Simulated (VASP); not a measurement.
# Si3IrRu (Cmmm) in VASP: single point with PBE

Aim: the single point of Si3IrRu with PBE.

Everything below comes from runs of VASP 6.6.1. Logs are shortened: lines on timing, memory, paths and dates and some standing lists are left out, and cuts for length are marked.

## 1. The cell of the first run

The structure is orthorhombic, space group Cmmm (No. 65). The conventional cell has a = 4.459 Å, b = 7.130 Å, c = 5.504 Å, α = 90.00°, β = 90.00°, γ = 90.00°. Within 3.0 Å of Si (site symmetry mmm) lie 2 Ru at 2.23 Å and 4 Si at 3.00 Å. Within 3.1 Å of Si (site symmetry m2m) lie 5 Si at 2.36 to 3.00 Å and 3 Ir at 2.38 to 2.52 Å. Ru (site symmetry mmm) has 2 Si at 2.23 Å and 2 Ir at 2.75 Å within 2.9 Å. Ir (site symmetry mmm) has 6 Si at 2.38 to 2.52 Å and 2 Ru at 2.75 Å within 3.1 Å.

The cell was generated, and may not be a known phase.

## 2. Single point, PBE

Contents of INCAR:

```
SYSTEM = Si3IrRu
PREC = Accurate
ENCUT = 500
EDIFF = 1E-6
ISMEAR = 0
SIGMA = 0.2
LREAL = .False.
LASPH = .True.
NELM = 120
ALGO = Normal
ISIF = 2
LWAVE = .False.
LCHARG = .False.
GGA = PE
NBANDS = 26
GGA_COMPAT = .False.
```

Contents of KPOINTS:

```
regular mesh
0
Gamma
  5 5 3
  0 0 0
```

Contents of POSCAR:

```
Si3IrRu
1.0
    2.2296577229     -3.5649734516      0.0000000000
    2.2296577229      3.5649734516      0.0000000000
    0.0000000000      0.0000000000      5.5036466678
Si Ru Ir
3 1 1
Direct
    0.0000000000      0.0000000000      0.0000000000
    0.8341569850      0.1658430150      0.5000000000
    0.1658430150      0.8341569850      0.5000000000
    0.5000000000      0.5000000000      0.0000000000
    0.5000000000      0.5000000000      0.5000000000
```

Potentials or basis: VASP PAW PBE potentials, release 64 (Si, Ru_pv, Ir).

The run is started by

```sh
$ cat potpaw_PBE.64/Si/POTCAR potpaw_PBE.64/Ru_pv/POTCAR potpaw_PBE.64/Ir/POTCAR > POTCAR
$ mpirun -np 1 vasp_std > vasp.out
```

OUTCAR:

```text
SYSTEM = Si3IrRu
   PREC = Accurate
   ENCUT = 500
   EDIFF = 1E-6
   ISMEAR = 0
   LREAL = .False.
   LASPH = .True.
   NELM = 120
   ISIF = 2
   GGA = PE

 ion  position               nearest neighbor table
   1  0.000  0.000  0.000-   4 2.23   4 2.23   2 3.00   2 3.00   3 3.00   3 3.00
   2  0.834  0.166  0.500-   3 2.36   5 2.38   5 2.52   5 2.52   3 2.53   3 2.53   1 3.00   1 3.00

   3  0.166  0.834  0.500-   2 2.36   5 2.38   5 2.52   5 2.52   2 2.53   2 2.53   1 3.00   1 3.00

   4  0.500  0.500  0.000-   1 2.23   1 2.23   5 2.75   5 2.75
   5  0.500  0.500  0.500-   2 2.38   3 2.38   3 2.52   2 2.52   3 2.52   2 2.52   4 2.75   4 2.75

  LATTYP: Found a base centered orthorhombic cell.
 ALAT       =     4.4593154458
 B/A-ratio  =     1.5988882127
 C/A-ratio  =     1.2341909279

  Lattice vectors:

 A1 = (   2.2296577229,  -3.5649734516,   0.0000000000)
 A2 = (   2.2296577229,   3.5649734516,   0.0000000000)
 A3 = (   0.0000000000,   0.0000000000,   5.5036466678)

Analysis of symmetry for initial positions (statically):
=====================================================================
 Subroutine PRICEL returns:
 Original cell was already a primitive cell.

 Routine SETGRP: Setting up the symmetry group for a
 base centered orthorhombic supercell.

 Subroutine GETGRP returns: Found  8 space group operations
 (whereof  8 operations were pure point group operations)
 out of a pool of  8 trial point group operations.

The static configuration has the point symmetry D_2h.

Analysis of symmetry for dynamics (positions and initial velocities):
=====================================================================
 Subroutine PRICEL returns:
 Original cell was already a primitive cell.

 Routine SETGRP: Setting up the symmetry group for a
 base centered orthorhombic supercell.

 Subroutine GETGRP returns: Found  8 space group operations
 (whereof  8 operations were pure point group operations)
 out of a pool of  8 trial point group operations.

The dynamic configuration has the point symmetry D_2h.

 Subroutine INISYM returns: Found  8 space group operations
 (whereof  8 operations are pure point group operations),
 and found     1 'primitive' translations

----------------------------------------------------------------------------------------

                                     Primitive cell

  volume of cell :      87.4933

  direct lattice vectors                    reciprocal lattice vectors
     2.229657723 -3.564973452  0.000000000     0.224249666 -0.140253499  0.000000000
     2.229657723  3.564973452  0.000000000     0.224249666  0.140253499  0.000000000
     0.000000000  0.000000000  5.503646668     0.000000000  0.000000000  0.181697711

  length of vectors
     4.204807876  4.204807876  5.503646668     0.264497555  0.264497555  0.181697711

  position of ions in fractional coordinates (direct lattice)
     0.000000000  0.000000000  0.000000000
     0.834156985  0.165843015  0.500000000
     0.165843015  0.834156985  0.500000000
     0.500000000  0.500000000  0.000000000
     0.500000000  0.500000000  0.500000000

  ion indices of the primitive-cell ions
   primitive index   ion index
                 1           1
                 2           2
                 3           3
                 4           4
                 5           5

----------------------------------------------------------------------------------------

 KPOINTS: regular mesh

Automatic generation of k-mesh.
 Grid dimensions read from file:
 generate k-points for:    5    5    3

 Generating k-lattice:

  Cartesian coordinates                     Fractional coordinates (reciprocal lattice)
     0.044849933 -0.028050700  0.000000000     0.200000000  0.000000000  0.000000000
     0.044849933  0.028050700  0.000000000     0.000000000  0.200000000  0.000000000
     0.000000000  0.000000000  0.060565904     0.000000000  0.000000000  0.333333333

  Length of vectors
     0.052899511  0.052899511  0.060565904

  Shift w.r.t. Gamma in fractional coordinates (k-lattice)
     0.000000000  0.000000000  0.000000000

 Subroutine IBZKPT returns following result:
 ===========================================

 Found     18 irreducible k-points:

 Following reciprocal coordinates:
            Coordinates               Weight
  0.000000  0.000000  0.000000      1.000000
  0.200000 -0.000000  0.000000      4.000000
  0.400000  0.000000  0.000000      4.000000
  0.200000  0.200000  0.000000      2.000000
  0.400000  0.200000  0.000000      4.000000
 -0.400000  0.200000  0.000000      4.000000
[... 10 lines left out ...]
  0.400000  0.400000  0.333333      4.000000
 -0.400000  0.400000  0.333333      4.000000
   k-points           NKPTS =     18   k-points in BZ     NKDIM =     18   number of bands    NBANDS=     26
   number of dos      NEDOS =    301   number of ions     NIONS =      5
   total plane-waves  NPLWV =  40960
   dimension x,y,z NGX =    32 NGY =   32 NGZ =   40
   dimension x,y,z NGXF=    64 NGYF=   64 NGZF=   80
   ions per type =               3   1   1
   NGX,Y,Z   is equivalent  to a cutoff of  12.65, 12.65, 12.08 a.u.
   NGXF,Y,Z  is equivalent  to a cutoff of  25.30, 25.30, 24.17 a.u.
 SYSTEM =  Si3IrRu
   PREC   = accura    normal or accurate (medium, high low for compatibility)
   ISTART =      0    job   : 0-new  1-cont  2-samecut
   ICHARG =      2    charge: 1-file 2-atom 10-const
   ISPIN  =      1    spin polarized calculation?
   LNONCOLLINEAR =      F non collinear calculations
   LSORBIT =      F    spin-orbit coupling
   LASPH  =      T    aspherical Exc in radial PAW
   ENCUT  =  500.0 eV  36.75 Ry    6.06 a.u.   7.67  7.67 10.03*2*pi/ulx,y,z
   NELM   =    120;   NELMIN=  2; NELMDL= -5     # of ELM steps
   EDIFF  = 0.1E-05   stopping-criterion for ELM
   LREAL  =      F    real-space projection
   EDIFFG = 0.1E-04   stopping-criterion for IOM
   NSW    =      0    number of steps for IOM
   IBRION =     -1    ionic relax: 0-MD 1-quasi-New 2-CG
   NFREE  =      0    steps in history (QN), initial steepest desc. (CG)
   ISIF   =      2    stress and relaxation
   ISYM   =      2    0-nonsym 1-usesym 2-fastsym
   POTIM  = 0.5000    time-step for ionic-motion
   TEBEG  =    0.0;   TEEND  =   0.0 temperature during run
   PSTRESS=    0.0 pullay stress
   NELECT =      35.0000    total number of electrons
   NUPDOWN=      -1.0000    fix difference up-down
   EMIN   =  10.00;   EMAX   =-10.00  energy-range for DOS
   EFERMI =   0.00;   METHOD = LEGACY
   ISMEAR =     0;   SIGMA  =   0.20  broadening in eV -4-tet -1-fermi 0-gaus
   EFERMI_NEDOS =   21; number of points for ismear=-14 and -15
   IALGO  =     38    algorithm
   IMIX   =      4    mixing-type and parameters
     AMIX     =   0.40;   BMIX     =  1.00
     AMIX_MAG =   1.60;   BMIX_MAG =  1.00
  volume/ion in A,a.u.               =      17.50       118.09
  Fermi-wavevector in a.u.,A,eV,Ry     =   1.206255  2.279492 19.797176  1.455051
  Thomas-Fermi vector in A             =   2.341928
   LORBIT       =      0    0 simple, 1 ext, 2 COOP (PROOUT), +10 PAW based schemes
   GGA     = PE    functional components
   LHFCALC =     F    Hartree Fock is set to
   AEXX    =    0.0000 exact exchange contribution
   IVDW    =     0    specifies the selected vdW correction
   LEPSILON=     F    determine dielectric tensor
   LRPA    =     F    only Hartree local field effects (RPA)
 non-spin polarized calculation
 Gauss-broadening in eV      SIGMA  =   0.20
  energy-cutoff  :      500.00
  volume of cell :       87.49
 maximum number of plane-waves:      2232
   NGX = 15   NGY = 15   NGZ = 21

 number of electron      34.9999995 magnetization

 Free energy of the ion-electron system (eV)
  ---------------------------------------------------
  ext. energy  EPLUGINS =         0.00000000
  ---------------------------------------------------
  free energy    TOTEN  =       -31.81234256 eV

  energy without entropy =      -31.72989076  energy(sigma->0) =      -31.77111666

 E-fermi :   7.5971     XC(G=0): -11.0549

 val. band max:        7.4849748181   @ k =   0.4000   0.2000   0.0000
 cond. band min:       7.6120730567   @ k =   0.4000   0.4000   0.3333
 fundamental gap:      0.1270982386
 Fermi energy:         7.5971109588

 k-point     1 :       0.0000    0.0000    0.0000
  band No.  band energies     occupation
      1     -34.4116      2.00000
      2     -34.2306      2.00000
      3     -34.1711      2.00000
      4      -4.9978      2.00000
      5      -0.3654      2.00000
      6       1.2253      2.00000
[... 18 lines left out ...]
     25      11.1383      0.00000
     26      12.5138      0.00000

 k-point     2 :       0.2000   -0.0000    0.0000
  band No.  band energies     occupation
      1     -34.4141      2.00000
      2     -34.2305      2.00000
      3     -34.1717      2.00000
      4      -4.5414      2.00000
      5      -0.1419      2.00000
      6       0.5788      2.00000
[... 18 lines left out ...]
     25      12.1179      0.00000
     26      13.4709      0.00000

 k-point     3 :       0.4000    0.0000    0.0000
  band No.  band energies     occupation
      1     -34.4182      2.00000
      2     -34.2304      2.00000
      3     -34.1727      2.00000
      4      -3.2917      2.00000
      5      -1.3947      2.00000
      6       1.4160      2.00000
[... 18 lines left out ...]
     25      13.0494      0.00000
     26      13.3982      0.00000

 k-point     4 :       0.2000    0.2000    0.0000
  band No.  band energies     occupation
      1     -34.4181      2.00000
      2     -34.2304      2.00000
      3     -34.1724      2.00000
      4      -3.7466      2.00000
      5      -0.3544      2.00000
      6       0.6639      2.00000
[... 18 lines left out ...]
     25      13.6690      0.00000
     26      13.7932      0.00000
[... 322 lines left out ...]
      1     -34.4121      2.00000
      2     -34.2332      2.00000
      3     -34.1724      2.00000
      4      -4.3372      2.00000
      5      -0.8878      2.00000
      6       0.2748      2.00000
[... 18 lines left out ...]
     25      12.0691      0.00000
     26      13.2730      0.00000

 k-point    17 :       0.4000    0.4000    0.3333
  band No.  band energies     occupation
      1     -34.4151      2.00000
      2     -34.2329      2.00000
      3     -34.1746      2.00000
      4      -2.2296      2.00000
      5      -1.5291      2.00000
      6       0.0201      2.00000
[... 18 lines left out ...]
     25      13.3070      0.00000
     26      13.7928      0.00000

 k-point    18 :      -0.4000    0.4000    0.3333
  band No.  band energies     occupation
      1     -34.4128      2.00000
      2     -34.2329      2.00000
      3     -34.1746      2.00000
      4      -2.9842      2.00000
      5      -1.2035      2.00000
      6      -0.3140      2.00000
[... 18 lines left out ...]
     25      12.6897      0.00000
     26      14.0303      0.00000

------------------------ aborting loop because EDIFF is reached ----------------------------------------

  FORCE on cell =-STRESS in cart. coord.  units (eV):
  Direction    XX          YY          ZZ          XY          YZ          ZX
  --------------------------------------------------------------------------------------
  -------------------------------------------------------------------------------------
  Total        0.2638230      0.0890320     -0.0160834     -0.0000000      0.0000000      0.0000000
  in kB        4.8311239      1.6303524     -0.2945189     -0.0000000      0.0000000      0.0000000
  external PRESSURE =       2.0556525 kB  Pullay stress =       0.0000000 kB

 VOLUME and BASIS-vectors are now :
 -----------------------------------------------------------------------------
  energy-cutoff  :      500.00
  volume of cell :       87.49
      direct lattice vectors                 reciprocal lattice vectors
     2.229657723 -3.564973452  0.000000000     0.224249666 -0.140253499  0.000000000
     2.229657723  3.564973452  0.000000000     0.224249666  0.140253499  0.000000000
     0.000000000  0.000000000  5.503646668     0.000000000  0.000000000  0.181697711

 POSITION                                       TOTAL-FORCE (eV/Angst)
 -----------------------------------------------------------------------------------
      0.00000      0.00000      0.00000        -0.000000      0.000000      0.000000
      2.22966     -2.38252      2.75182        -0.000000     -0.024267      0.000000
      2.22966      2.38252      2.75182        -0.000000      0.024267     -0.000000
      2.22966      0.00000      0.00000         0.000000     -0.000000      0.000000
      2.22966      0.00000      2.75182        -0.000000     -0.000000      0.000000
 -----------------------------------------------------------------------------------
    total drift:                               -0.000000     -0.000000     -0.000000

  FREE ENERGIE OF THE ION-ELECTRON SYSTEM (eV)
  ---------------------------------------------------
  free  energy   TOTEN  =       -31.8123425615 eV

  energy  without entropy=      -31.7298907592  energy(sigma->0) =      -31.77111666
```

It took 34 s on 1 thread of Intel Xeon 8481C, shared host; peak memory 0.21 GiB.

Results:

```
Free energy            : -31.8123 eV
Pressure               : 0.2 GPa
Largest force          : 0.024 eV/Å
Band gap on the k mesh : zero (an odd number of electrons rules out a gap without spin polarisation)
```

Forces in eV/Å, atoms in the order of the input:
```
Si   0.000  0.000  0.000
Si   0.000 -0.024  0.000
Si   0.000  0.024  0.000
Ru   0.000  0.000  0.000
Ir   0.000  0.000  0.000
```

Caveat: the k points lie up to 0.38 Å⁻¹ apart, too coarse for converged energies and pressures of a metal; spin-orbit coupling is left out, which moves the levels of the heavy elements; an odd number of electrons without spin polarisation forces a metal; a magnetic or distorted state may lie lower.

The gap in the log of VASP goes by the Fermi energy; the results here count the filled bands.